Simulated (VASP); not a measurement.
# NiO (Fm-3m) in VASP: single point with r2SCAN+U

Aim: the single point of NiO with r2SCAN+U.

Program: VASP 6.6.1. These are calculated values, not measurements. Logs are shortened: lines on timing, memory, paths and dates and some standing lists are left out, and cuts for length are marked.

**1. The cell of the first run**

Symmetry: Fm-3m, No. 225, cubic system. The conventional cell has a = 4.183 Å, b = 4.183 Å, c = 4.183 Å, α = 90.00°, β = 90.00°, γ = 90.00°. Ni (site symmetry m-3m) has 6 O at 2.09 Å within 2.8 Å. O (site symmetry m-3m) has 6 Ni at 2.09 Å within 2.8 Å.

**2. Single point, r2SCAN+U, collinear spin, ferromagnetic start**

The input, POSCAR:

```
NiO
1.0
    0.0000000000      2.0913095100      2.0913095100
    2.0913095100      0.0000000000      2.0913095100
    2.0913095100      2.0913095100      0.0000000000
Ni O
1 1
Direct
    0.0000000000      0.0000000000      0.0000000000
    0.5000000000      0.5000000000      0.5000000000
```

The input, INCAR.step1:

```
SYSTEM = NiO
PREC     = Accurate       ! precision mode
ENCUT    = 660            ! plane-wave cutoff, eV
ISMEAR   = 0              ! smearing method
SIGMA    = 0.05           ! smearing width, eV
LREAL    = .False.        ! projectors in reciprocal space
LASPH    = .True.         ! aspherical terms in the spheres
NELM     = 200            ! most SCF steps
ISPIN    = 2              ! spin polarisation
MAGMOM   = 1.83 0.34      ! initial moments
LMAXMIX  = 4              ! l up to which the mixer works
LDAU     = .True.         ! DFT+U
LDAUTYPE = 2            
LDAUL    = 2 -1           ! shell
LDAUU    = 2 0            ! U, eV
LDAUJ    = 0 0          
NBANDS   = 19             ! bands
GGA      = PE             ! functional
ALGO     = Normal         ! electronic algorithm
EDIFF    = 1E-5           ! SCF threshold, eV
LWAVE    = .True.         ! write WAVECAR
LCHARG   = .False.        ! write CHGCAR
GGA_COMPAT= .False.
```

The input, INCAR.step2:

```
SYSTEM = NiO
PREC     = Accurate       ! precision mode
ENCUT    = 660            ! plane-wave cutoff, eV
EDIFF    = 1E-6           ! SCF threshold, eV
ISMEAR   = 0              ! smearing method
SIGMA    = 0.05           ! smearing width, eV
LREAL    = .False.        ! projectors in reciprocal space
LASPH    = .True.         ! aspherical terms in the spheres
NELM     = 200            ! most SCF steps
ALGO     = Normal         ! electronic algorithm
ISIF     = 2              ! what is computed and relaxed
LWAVE    = .False.        ! write WAVECAR
LCHARG   = .True.         ! write CHGCAR
ISPIN    = 2              ! spin polarisation
MAGMOM   = 1.83 0.34      ! initial moments
LORBIT   = 11             ! projections on sites
LMAXMIX  = 4              ! l up to which the mixer works
LDAU     = .True.         ! DFT+U
LDAUTYPE = 2            
LDAUL    = 2 -1           ! shell
LDAUU    = 2 0            ! U, eV
LDAUJ    = 0 0          
LDAUPRINT= 1            
METAGGA  = R2SCAN         ! meta-GGA
LMIXTAU  = .True.       
LELF     = .True.         ! ELF
LVHAR    = .True.       
NBANDS   = 19             ! bands
ISTART   = 1            
GGA_COMPAT= .False.
```

The input, KPOINTS:

```
Automatic mesh
0
Gamma
  8 8 8
  0 0 0
```

Potentials or basis: VASP PAW PBE potentials, release 64 (Ni, O).

On the command line:

```sh
> cat potpaw_PBE.64/Ni/POTCAR potpaw_PBE.64/O/POTCAR > POTCAR
> cp INCAR.step1 INCAR
> mpirun -np 1 vasp_std > vasp.out
> cp INCAR.step2 INCAR
> mpirun -np 1 vasp_std > vasp.out
```

OUTCAR:

```text
SYSTEM = NiO
   PREC = Accurate
   ENCUT = 660
   EDIFF = 1E-6
   ISMEAR = 0
   LREAL = .False.
   LASPH = .True.
   NELM = 200
   ISIF = 2
   ISPIN = 2
   LORBIT = 11
   METAGGA = R2SCAN
   ISTART = 1

 ion  position               nearest neighbor table
   1  0.000  0.000  0.000-   2 2.09   2 2.09   2 2.09   2 2.09   2 2.09   2 2.09
   2  0.500  0.500  0.500-   1 2.09   1 2.09   1 2.09   1 2.09   1 2.09   1 2.09

  LATTYP: Found a face centered cubic cell.
 ALAT       =     4.1826190200

  Lattice vectors:

 A1 = (   0.0000000000,   2.0913095100,   2.0913095100)
 A2 = (   2.0913095100,   0.0000000000,   2.0913095100)
 A3 = (   2.0913095100,   2.0913095100,   0.0000000000)

Analysis of symmetry for initial positions (statically):
=====================================================================
 Subroutine PRICEL returns:
 Original cell was already a primitive cell.

 Routine SETGRP: Setting up the symmetry group for a
 face centered cubic supercell.

 Subroutine GETGRP returns: Found 48 space group operations
 (whereof 48 operations were pure point group operations)
 out of a pool of 48 trial point group operations.

The static configuration has the point symmetry O_h .

Analysis of symmetry for dynamics (positions and initial velocities):
=====================================================================
 Subroutine PRICEL returns:
 Original cell was already a primitive cell.

 Routine SETGRP: Setting up the symmetry group for a
 face centered cubic supercell.

 Subroutine GETGRP returns: Found 48 space group operations
 (whereof 48 operations were pure point group operations)
 out of a pool of 48 trial point group operations.

The dynamic configuration has the point symmetry O_h .

Analysis of structural, dynamic, and magnetic symmetry:
=====================================================================
 Subroutine PRICEL returns:
 Original cell was already a primitive cell.

 Routine SETGRP: Setting up the symmetry group for a
 face centered cubic supercell.

 Subroutine GETGRP returns: Found 48 space group operations
 (whereof 48 operations were pure point group operations)
 out of a pool of 48 trial point group operations.

The overall configuration has the point symmetry O_h .

 Subroutine INISYM returns: Found 48 space group operations
 (whereof 48 operations are pure point group operations),
 and found     1 'primitive' translations

----------------------------------------------------------------------------------------

                                     Primitive cell

  volume of cell :      18.2930

  direct lattice vectors                    reciprocal lattice vectors
     0.000000000  2.091309510  2.091309510    -0.239084649  0.239084649  0.239084649
     2.091309510  0.000000000  2.091309510     0.239084649 -0.239084649  0.239084649
     2.091309510  2.091309510  0.000000000     0.239084649  0.239084649 -0.239084649

  length of vectors
     2.957558272  2.957558272  2.957558272     0.414106759  0.414106759  0.414106759

  position of ions in fractional coordinates (direct lattice)
     0.000000000  0.000000000  0.000000000
     0.500000000  0.500000000  0.500000000

  ion indices of the primitive-cell ions
   primitive index   ion index
                 1           1
                 2           2

----------------------------------------------------------------------------------------

 KPOINTS: Automatic mesh

Automatic generation of k-mesh.
 Grid dimensions read from file:
 generate k-points for:    8    8    8

 Generating k-lattice:

  Cartesian coordinates                     Fractional coordinates (reciprocal lattice)
    -0.029885581  0.029885581  0.029885581     0.125000000  0.000000000  0.000000000
     0.029885581 -0.029885581  0.029885581     0.000000000  0.125000000  0.000000000
     0.029885581  0.029885581 -0.029885581     0.000000000  0.000000000  0.125000000

[... 52 lines left out ...]
   LSORBIT =      F    spin-orbit coupling
   LASPH  =      T    aspherical Exc in radial PAW
   ENCUT  =  660.0 eV  48.51 Ry    6.96 a.u.   6.20  6.20  6.20*2*pi/ulx,y,z
   NELM   =    200;   NELMIN=  2; NELMDL=  0     # of ELM steps
   EDIFF  = 0.1E-05   stopping-criterion for ELM
   LREAL  =      F    real-space projection
   EDIFFG = 0.1E-04   stopping-criterion for IOM
   NSW    =      0    number of steps for IOM
   IBRION =     -1    ionic relax: 0-MD 1-quasi-New 2-CG
   NFREE  =      0    steps in history (QN), initial steepest desc. (CG)
   ISIF   =      2    stress and relaxation
   ISYM   =      2    0-nonsym 1-usesym 2-fastsym
   POTIM  = 0.5000    time-step for ionic-motion
   TEBEG  =    0.0;   TEEND  =   0.0 temperature during run
   PSTRESS=    0.0 pullay stress
   NELECT =      16.0000    total number of electrons
   NUPDOWN=      -1.0000    fix difference up-down
   EMIN   =  10.00;   EMAX   =-10.00  energy-range for DOS
   EFERMI =   0.00;   METHOD = LEGACY
   ISMEAR =     0;   SIGMA  =   0.05  broadening in eV -4-tet -1-fermi 0-gaus
   EFERMI_NEDOS =   21; number of points for ismear=-14 and -15
   IALGO  =     38    algorithm
   IMIX   =      4    mixing-type and parameters
     AMIX     =   0.40;   BMIX     =  1.00
     AMIX_MAG =   1.60;   BMIX_MAG =  1.00
  volume/ion in A,a.u.               =       9.15        61.72
  Fermi-wavevector in a.u.,A,eV,Ry     =   1.565621  2.958594 33.350161  2.451168
  Thomas-Fermi vector in A             =   2.668070
   LORBIT       =     11    0 simple, 1 ext, 2 COOP (PROOUT), +10 PAW based schemes
 LDA+U is selected, type is set to LDAUTYPE =  2
   angular momentum for each species LDAUL =     2   -1
   U (eV)           for each species LDAUU =   2.0  0.0
   J (eV)           for each species LDAUJ =   0.0  0.0
   METAGGA = R2SCAN    functional components
   LHFCALC =     F    Hartree Fock is set to
   AEXX    =    0.0000 exact exchange contribution
   IVDW    =     0    specifies the selected vdW correction
   LEPSILON=     F    determine dielectric tensor
   LRPA    =     F    only Hartree local field effects (RPA)
 spin polarized calculation
 Gauss-broadening in eV      SIGMA  =   0.05
  energy-cutoff  :      660.00
  volume of cell :       18.29
 maximum number of plane-waves:       725
 NGX is ok and might be reduce to    28

atom =   1  type =  1  l = 2

 onsite density matrix

spin component  1

  0.9741  0.0000 -0.0000  0.0000  0.0000
  0.0000  0.9741  0.0000 -0.0000  0.0000
 -0.0000  0.0000  1.0200  0.0000 -0.0000
  0.0000 -0.0000  0.0000  0.9741 -0.0000
  0.0000  0.0000 -0.0000 -0.0000  1.0200

spin component  2

  0.9718  0.0000 -0.0000  0.0000  0.0000
  0.0000  0.9718 -0.0000 -0.0000 -0.0000
 -0.0000 -0.0000  0.1574  0.0000  0.0000
  0.0000 -0.0000  0.0000  0.9718  0.0000
  0.0000 -0.0000  0.0000  0.0000  0.1574

 occupancies and eigenvectors

  o =  0.1574  v =  0.0000  0.0000  0.0000  0.0000  0.0000  0.0000  0.0000  1.0000 -0.0000  0.0029      0.0000  0.0000  0.0000  0.0000  0.0000  0.0000  0.0000  0.0000  0.0000  0.0000
  o =  0.1574  v =  0.0000  0.0000  0.0000  0.0000  0.0000  0.0000 -0.0000  0.0029  0.0000 -1.0000      0.0000  0.0000  0.0000  0.0000  0.0000  0.0000  0.0000  0.0000  0.0000  0.0000
  o =  0.9718  v =  0.0000  0.0000  0.0000  0.0000  0.0000  0.0000 -0.4259 -0.0000 -0.9048 -0.0000      0.0000  0.0000  0.0000  0.0000  0.0000  0.0000  0.0000  0.0000  0.0000  0.0000
  o =  0.9718  v =  0.0000  0.0000  0.0000  0.0000  0.0000  0.0000  0.9048 -0.0000 -0.4259 -0.0000      0.0000  0.0000  0.0000  0.0000  0.0000  0.0000  0.0000  0.0000  0.0000  0.0000
  o =  0.9718  v =  0.0000  0.0000  0.0000  0.0000  0.0000  1.0000  0.0000  0.0000  0.0000  0.0000      0.0000  0.0000  0.0000  0.0000  0.0000  0.0000  0.0000  0.0000  0.0000  0.0000
  o =  0.9741  v =  1.0000  0.0000  0.0000  0.0000  0.0000  0.0000  0.0000  0.0000  0.0000  0.0000      0.0000  0.0000  0.0000  0.0000  0.0000  0.0000  0.0000  0.0000  0.0000  0.0000
  o =  0.9741  v =  0.0000  0.0110  0.0000  0.9999  0.0000  0.0000  0.0000  0.0000  0.0000  0.0000      0.0000  0.0000  0.0000  0.0000  0.0000  0.0000  0.0000  0.0000  0.0000  0.0000
  o =  0.9741  v =  0.0000  0.9999  0.0000 -0.0110 -0.0000  0.0000  0.0000  0.0000  0.0000  0.0000      0.0000  0.0000  0.0000  0.0000  0.0000  0.0000  0.0000  0.0000  0.0000  0.0000
  o =  1.0200  v =  0.0000 -0.0000 -0.0001  0.0000 -1.0000  0.0000  0.0000  0.0000  0.0000  0.0000      0.0000  0.0000  0.0000  0.0000  0.0000  0.0000  0.0000  0.0000  0.0000  0.0000
  o =  1.0200  v =  0.0000  0.0000 -1.0000  0.0000  0.0001  0.0000  0.0000  0.0000  0.0000  0.0000      0.0000  0.0000  0.0000  0.0000  0.0000  0.0000  0.0000  0.0000  0.0000  0.0000

 number of electron      15.9999996 magnetization       2.0000001

 Free energy of the ion-electron system (eV)
  ---------------------------------------------------
  ext. energy  EPLUGINS =         0.00000000
  ---------------------------------------------------
  free energy    TOTEN  =       -19.69245037 eV

  energy without entropy =      -19.69245037  energy(sigma->0) =      -19.69245037

 E-fermi :   7.3238     XC(G=0): -13.3730

 val. band max:        7.0298417200   @ k =   0.5000   0.0000   0.0000
 cond. band min:       8.8415208385   @ k =   0.0000   0.0000   0.0000
 fundamental gap:      1.8116791185
 Fermi energy:         7.3238403965

 spin component 1

 k-point     1 :       0.0000    0.0000    0.0000
  band No.  band energies     occupation
      1     -13.4825      1.00000
      2       2.3065      1.00000
      3       2.3066      1.00000
      4       3.3451      1.00000
      5       3.3452      1.00000
      6       3.3452      1.00000
[... 1049 lines left out ...]
     18      40.0871      0.00000
     19      40.9782      0.00000

 [... further k-points ...]

------------------------ aborting loop because EDIFF is reached ----------------------------------------

  FORCE on cell =-STRESS in cart. coord.  units (eV):
  Direction    XX          YY          ZZ          XY          YZ          ZX
  --------------------------------------------------------------------------------------
  -------------------------------------------------------------------------------------
  Total       -0.0558863     -0.0558863     -0.0558863      0.0000000     -0.0000000     -0.0000000
  in kB       -4.8947531     -4.8947531     -4.8947531      0.0000000     -0.0000000     -0.0000000
  external PRESSURE =      -4.8947531 kB  Pullay stress =       0.0000000 kB

 VOLUME and BASIS-vectors are now :
 -----------------------------------------------------------------------------
  energy-cutoff  :      660.00
  volume of cell :       18.29
      direct lattice vectors                 reciprocal lattice vectors
     0.000000000  2.091309510  2.091309510    -0.239084649  0.239084649  0.239084649
     2.091309510  0.000000000  2.091309510     0.239084649 -0.239084649  0.239084649
     2.091309510  2.091309510  0.000000000     0.239084649  0.239084649 -0.239084649

 POSITION                                       TOTAL-FORCE (eV/Angst)
 -----------------------------------------------------------------------------------
      0.00000      0.00000      0.00000         0.000000     -0.000000      0.000000
      2.09131      2.09131      2.09131        -0.000000      0.000000     -0.000000
 -----------------------------------------------------------------------------------
    total drift:                                0.000000      0.000000      0.000000

  FREE ENERGIE OF THE ION-ELECTRON SYSTEM (eV)
  ---------------------------------------------------
  free  energy   TOTEN  =       -19.6924503741 eV

  energy  without entropy=      -19.6924503741  energy(sigma->0) =      -19.69245037

 total charge

# of ion       s       p       d       tot
------------------------------------------
    1        0.338   0.420   8.169   8.926
    2        1.549   3.509   0.000   5.059
--------------------------------------------------
tot          1.887   3.930   8.169  13.985

 magnetization (x)

# of ion       s       p       d       tot
------------------------------------------
    1        0.012   0.012   1.732   1.757
    2        0.024   0.201   0.000   0.225
--------------------------------------------------
tot          0.037   0.213   1.732   1.982
```

Wall time 3.9 min (1 thread of Intel Xeon 8481C, shared host); peak memory 0.19 GiB.

What came out:

```yaml
Free_energy: -19.6925 eV
Pressure: -0.5 GPa
Band_gap_on_the_k_mesh: 1.81 eV (least direct gap 2.78 eV)
Net_moment: 2.00 μB per cell
Site_moments: Ni +1.76; O +0.23 μB
Valence_electrons_inside_the_program's_atomic_spheres: Ni 8.93; O 5.06
```

Eigenvalues of the final occupation matrices:
```
    site  spin  trace               eigenvalues
site 1 d     1   4.96  0.97 0.97 0.97 1.02 1.02
site 1 d     2   3.23  0.16 0.16 0.97 0.97 0.97
```

Caveat: the PAW data sets were made with another functional, which shifts forces and pressure a little; a cell with one magnetic atom can't hold antiferromagnetic order, which such compounds often take. A k mesh can miss the band edges.
